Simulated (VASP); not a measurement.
Runs of VASP 6.6.1 on P. The structure is that of space group P6_222 (No. 180), or close to it. The cells are those of the table. 

```csv
task,cell,k mesh,gap on the mesh (eV),pressure (GPa)
relaxation of cell and atoms,"relaxed from a = 3.425, b = 3.425, c = 3.850 Å, angles 90.0, 90.0, 120.0°, 3 atoms",6 × 6 × 4,none,0.0
single point,"a = 3.375, b = 3.375, c = 4.915 Å, angles 90.0, 90.0, 120.0°, 3 atoms",18 × 18 × 10,none,-0.2
single point,"a = 3.425, b = 3.425, c = 3.850 Å, angles 90.0, 90.0, 120.0°, 3 atoms",6 × 6 × 4,none,31.7
single point,"a = 3.345, b = 3.345, c = 4.912 Å, angles 90.0, 90.0, 120.0°, 3 atoms",6 × 6 × 4,none,(a)
```

Alike in all rows: level PBE; potentials or basis VASP PAW PBE potentials, release 64 (P); no spin polarisation; cutoff (eV) 500; smearing gaussian 0.1 eV.

Problem. Estimate the missing entries.

Solution. (a) -0.1.

Caveats: some runs use coarse meshes.

A gap of «none» marks levels without a gap at the run's occupations.

Wall time of the runs with 3 atoms in the input: PBE single point (3 runs), 35 s to 3.3 min each; PBE cell relaxation, 3.9 min. They ran on one MPI rank of Intel Xeon 8259CL. Launch command: `mpirun -np 1 vasp_std > vasp.out`. Each time covers all that its run computed. The hosts were shared with other jobs.
